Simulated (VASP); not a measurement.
# CoSi (zincblende type) (F-43m) in VASP: relaxation of cell and atoms with PBE

Aim: the relaxation of cell and atoms of CoSi (zincblende type) with PBE.

Program: VASP 6.6.1. These are calculated values, not measurements. Logs are shortened: lines on timing, memory, paths and dates and some standing lists are left out, and cuts for length are marked.

## Step 1: The cell of the first run

It takes space group F-43m (No. 216, cubic). Conventional cell: a = 5.087 Å, b = 5.087 Å, c = 5.087 Å, α = 90.00°, β = 90.00°, γ = 90.00°. Co (site symmetry -43m) has 4 Si at 2.20 Å within 2.9 Å. Within 2.9 Å of Si (site symmetry -43m) lie 4 Co at 2.20 Å.

## Step 2: Relaxation of cell and atoms, PBE, target pressure -0.00054 GPa, at which the enthalpy is minimised

File INCAR:

```
SYSTEM = CoSi
ALGO = Normal
EDIFF = 1E-6
EDIFFG = -0.005
ENCUT = 600
GGA = PE
IBRION = 2
ISIF = 3
ISMEAR = -1
LASPH = .True.
LCHARG = .False.
LREAL = .False.
LWAVE = .False.
NELM = 80
NSW = 32
PREC = Accurate
PSTRESS = -0.0054
SIGMA = 0.05
```

File KPOINTS:

```
k-points
0
Gamma
  13 13 13
  0 0 0
```

File POSCAR:

```
CoSi
1.0
    0.0000000000      2.5436195725      2.5436195725
    2.5436195725      0.0000000000      2.5436195725
    2.5436195725      2.5436195725      0.0000000000
Co Si
1 1
Direct
    0.0000000000      0.0000000000      0.0000000000
    0.2500000000      0.2500000000      0.2500000000
```

Potentials or basis: VASP PAW PBE potentials, release 64 (Co, Si).

On the command line:

```bash
> cat potpaw_PBE.64/Co/POTCAR potpaw_PBE.64/Si/POTCAR > POTCAR
> mpirun -np 1 vasp_std > vasp.out
```

OUTCAR:

```text
SYSTEM = CoSi
   EDIFF = 1E-6
   EDIFFG = -0.005
   ENCUT = 600
   GGA = PE
   IBRION = 2
   ISIF = 3
   ISMEAR = -1
   LASPH = .True.
   LREAL = .False.
   NELM = 80
   NSW = 32
   PREC = Accurate
   PSTRESS = -0.0054

 ion  position               nearest neighbor table
   1  0.000  0.000  0.000-   2 2.20   2 2.20   2 2.20   2 2.20
   2  0.250  0.250  0.250-   1 2.20   1 2.20   1 2.20   1 2.20

  LATTYP: Found a face centered cubic cell.
 ALAT       =     5.0872391450

  Lattice vectors:

 A1 = (   0.0000000000,   2.5436195725,   2.5436195725)
 A2 = (   2.5436195725,   0.0000000000,   2.5436195725)
 A3 = (   2.5436195725,   2.5436195725,   0.0000000000)

Analysis of symmetry for initial positions (statically):
=====================================================================
 Subroutine PRICEL returns:
 Original cell was already a primitive cell.

 Routine SETGRP: Setting up the symmetry group for a
 face centered cubic supercell.

 Subroutine GETGRP returns: Found 24 space group operations
 (whereof 24 operations were pure point group operations)
 out of a pool of 48 trial point group operations.

The static configuration has the point symmetry T_d .

Analysis of symmetry for dynamics (positions and initial velocities):
=====================================================================
 Subroutine PRICEL returns:
 Original cell was already a primitive cell.

 Routine SETGRP: Setting up the symmetry group for a
 face centered cubic supercell.

 Subroutine GETGRP returns: Found 24 space group operations
 (whereof 24 operations were pure point group operations)
 out of a pool of 48 trial point group operations.

The dynamic configuration has the point symmetry T_d .

 Subroutine INISYM returns: Found 24 space group operations
 (whereof 24 operations are pure point group operations),
 and found     1 'primitive' translations

----------------------------------------------------------------------------------------

                                     Primitive cell

  volume of cell :      32.9144

  direct lattice vectors                    reciprocal lattice vectors
     0.000000000  2.543619572  2.543619572    -0.196570275  0.196570275  0.196570275
     2.543619572  0.000000000  2.543619572     0.196570275 -0.196570275  0.196570275
     2.543619572  2.543619572  0.000000000     0.196570275  0.196570275 -0.196570275

  length of vectors
     3.597221297  3.597221297  3.597221297     0.340469704  0.340469704  0.340469704

  position of ions in fractional coordinates (direct lattice)
     0.000000000  0.000000000  0.000000000
     0.250000000  0.250000000  0.250000000

  ion indices of the primitive-cell ions
   primitive index   ion index
                 1           1
                 2           2

----------------------------------------------------------------------------------------

 KPOINTS: k-points

Automatic generation of k-mesh.
 Grid dimensions read from file:
 generate k-points for:   13   13   13

 Generating k-lattice:

  Cartesian coordinates                     Fractional coordinates (reciprocal lattice)
    -0.015120790  0.015120790  0.015120790     0.076923077  0.000000000  0.000000000
     0.015120790 -0.015120790  0.015120790     0.000000000  0.076923077  0.000000000
     0.015120790  0.015120790 -0.015120790     0.000000000  0.000000000  0.076923077

  Length of vectors
     0.026189977  0.026189977  0.026189977

  Shift w.r.t. Gamma in fractional coordinates (k-lattice)
     0.000000000  0.000000000  0.000000000

 Subroutine IBZKPT returns following result:
[... 52 lines left out ...]
   NSW    =     32    number of steps for IOM
   IBRION =      2    ionic relax: 0-MD 1-quasi-New 2-CG
   NFREE  =      1    steps in history (QN), initial steepest desc. (CG)
   ISIF   =      3    stress and relaxation
   ISYM   =      2    0-nonsym 1-usesym 2-fastsym
   POTIM  = 0.5000    time-step for ionic-motion
   TEBEG  =    0.0;   TEEND  =   0.0 temperature during run
   PSTRESS=   -0.0 pullay stress
   NELECT =      13.0000    total number of electrons
   NUPDOWN=      -1.0000    fix difference up-down
   EMIN   =  10.00;   EMAX   =-10.00  energy-range for DOS
   EFERMI =   0.00;   METHOD = LEGACY
   ISMEAR =    -1;   SIGMA  =   0.05  broadening in eV -4-tet -1-fermi 0-gaus
   EFERMI_NEDOS =   21; number of points for ismear=-14 and -15
   IALGO  =     38    algorithm
   IMIX   =      4    mixing-type and parameters
     AMIX     =   0.40;   BMIX     =  1.00
     AMIX_MAG =   1.60;   BMIX_MAG =  1.00
  volume/ion in A,a.u.               =      16.46       111.06
  Fermi-wavevector in a.u.,A,eV,Ry     =   1.201140  2.269826 19.629647  1.442738
  Thomas-Fermi vector in A             =   2.336957
   LORBIT       =      0    0 simple, 1 ext, 2 COOP (PROOUT), +10 PAW based schemes
   GGA     = PE    functional components
   LHFCALC =     F    Hartree Fock is set to
   AEXX    =    0.0000 exact exchange contribution
   IVDW    =     0    specifies the selected vdW correction
   LEPSILON=     F    determine dielectric tensor
   LRPA    =     F    only Hartree local field effects (RPA)
 conjugate gradient relaxation of ions
 non-spin polarized calculation
  energy-cutoff  :      600.00
  volume of cell :       32.91
 maximum number of plane-waves:      1112
 NGX is ok and might be reduce to    30
   NGX = 15   NGY = 15   NGZ = 15

--------------------------------------- Ionic step        1  -------------------------------------------

 number of electron      13.0000001 magnetization

 Free energy of the ion-electron system (eV)
  ---------------------------------------------------
  ext. energy  EPLUGINS =         0.00000000
  ---------------------------------------------------
  free energy    TOTEN  =       -11.73217305 eV

  energy without entropy =      -11.72447852  energy(sigma->0) =      -11.72832578

------------------------ aborting loop because EDIFF is reached ----------------------------------------

  FORCE on cell =-STRESS in cart. coord.  units (eV):
  Direction    XX          YY          ZZ          XY          YZ          ZX
  --------------------------------------------------------------------------------------
  -------------------------------------------------------------------------------------
  Total       -0.0125852     -0.0125852     -0.0125852      0.0000000      0.0000000      0.0000000
  in kB       -0.6126117     -0.6126117     -0.6126117      0.0000000      0.0000000      0.0000000
  external PRESSURE =      -0.6072117 kB  Pullay stress =      -0.0054000 kB

 VOLUME and BASIS-vectors are now :
 -----------------------------------------------------------------------------
  energy-cutoff  :      600.00
  volume of cell :       32.91
      direct lattice vectors                 reciprocal lattice vectors
     0.000000000  2.543619572  2.543619572    -0.196570275  0.196570275  0.196570275
     2.543619572  0.000000000  2.543619572     0.196570275 -0.196570275  0.196570275
     2.543619572  2.543619572  0.000000000     0.196570275  0.196570275 -0.196570275

 POSITION                                       TOTAL-FORCE (eV/Angst)
 -----------------------------------------------------------------------------------
      0.00000      0.00000      0.00000         0.000000      0.000000     -0.000000
      1.27181      1.27181      1.27181        -0.000000     -0.000000      0.000000
 -----------------------------------------------------------------------------------
    total drift:                               -0.000000     -0.000000     -0.000000

  FREE ENERGIE OF THE ION-ELECTRON SYSTEM (eV)
  ---------------------------------------------------
  free  energy   TOTEN  =       -11.7321730517 eV

  energy  without entropy=      -11.7244785182  energy(sigma->0) =      -11.72832578

  enthalpy is  TOTEN    =       -11.7322839869 eV   P V=       -0.0001109353

--------------------------------------- Ionic step        2  -------------------------------------------

 number of electron      13.0000001 magnetization

 Free energy of the ion-electron system (eV)
  ---------------------------------------------------
  ext. energy  EPLUGINS =         0.00000000
  ---------------------------------------------------
  free energy    TOTEN  =       -11.73216875 eV

  energy without entropy =      -11.72448588  energy(sigma->0) =      -11.72832731

 E-fermi :   6.0587     XC(G=0): -10.5566

 val. band max:        6.0075608102   @ k =  -0.3077   0.3077   0.0769
 cond. band min:       6.1081989516   @ k =   0.4615   0.3077   0.0000
 fundamental gap:      0.1006381414
 Fermi energy:         6.0587197118

 k-point     1 :       0.0000    0.0000    0.0000
  band No.  band energies     occupation
      1      -3.8509      2.00000
      2       3.7471      2.00000
      3       3.7471      2.00000
      4       3.7471      2.00000
      5       5.0353      2.00000
      6       5.0353      2.00000
      7      12.4870      0.00000
      8      12.4870      0.00000
      9      12.4870      0.00000
     10      13.7892      0.00000
[... 287 lines left out ...]
 k-point    24 :       0.4615    0.1538    0.0000
  band No.  band energies     occupation
      1      -1.4280      2.00000
      2       2.4257      2.00000
      3       3.8462      2.00000
      4       4.0751      2.00000
      5       5.0532      2.00000
      6       5.2306      2.00000
      7       5.7452      1.99623
      8       9.0186      0.00000
      9       9.2147      0.00000
     10      13.2330      0.00000

 [... further k-points ...]
[... 5 lines left out ...]
  --------------------------------------------------------------------------------------
  -------------------------------------------------------------------------------------
  Total        0.0043394      0.0043394      0.0043394      0.0000000     -0.0000000      0.0000000
  in kB        0.2114188      0.2114188      0.2114188      0.0000000     -0.0000000      0.0000000
  external PRESSURE =       0.2168188 kB  Pullay stress =      -0.0054000 kB

 VOLUME and BASIS-vectors are now :
 -----------------------------------------------------------------------------
  energy-cutoff  :      600.00
  volume of cell :       32.88
      direct lattice vectors                 reciprocal lattice vectors
     0.000000000  2.542854206  2.542854206    -0.196629441  0.196629441  0.196629441
     2.542854206  0.000000000  2.542854206     0.196629441 -0.196629441  0.196629441
     2.542854206  2.542854206  0.000000000     0.196629441  0.196629441 -0.196629441

 POSITION                                       TOTAL-FORCE (eV/Angst)
 -----------------------------------------------------------------------------------
      0.00000      2.54285      2.54285         0.000000      0.000000      0.000000
      1.27143      1.27143      1.27143        -0.000000     -0.000000     -0.000000
 -----------------------------------------------------------------------------------
    total drift:                               -0.000000     -0.000000     -0.000000

  FREE ENERGIE OF THE ION-ELECTRON SYSTEM (eV)
  ---------------------------------------------------
  free  energy   TOTEN  =       -11.7321687471 eV

  energy  without entropy=      -11.7244858763  energy(sigma->0) =      -11.72832731

  enthalpy is  TOTEN    =       -11.7322795822 eV   P V=       -0.0001108352

 reached required accuracy - stopping structural energy minimisation
```

It took 99 s on 1 thread of AMD EPYC 7R13, shared host; peak memory 0.17 GiB.

Results:

```
Free energy                                                : -11.7322 eV
Relaxed volume                                             : 16.44 Å³/atom
Relaxed cell                                               : a = 3.596 Å, b = 3.596 Å, c = 3.596 Å, α = 60.00°, β = 60.00°, γ = 60.00°
Space group after relaxing (to 0.1 Å)                      : F-43m (No. 216)
Energy change on relaxing (the run minimises the enthalpy) : +0.0 meV/atom
Ionic steps                                                : 2
Pressure after relaxing                                    : 0.0 GPa
Band gap on the k mesh                                     : zero (an odd number of electrons rules out a gap without spin polarisation)
```

Final structure:
```
Co Si
1.0
     0.00000    2.54285    2.54285
     2.54285    0.00000    2.54285
     2.54285    2.54285    0.00000
Co Si
1 1
Direct
  0.00000 0.00000 0.00000
  0.25000 0.25000 0.25000
```

Caveat: the cell is relaxed towards a set pressure, so the run minimises the enthalpy, not the energy; the run has no spin polarisation. Spin polarisation is off, so any magnetic state and its effect on volume and gap are missing.
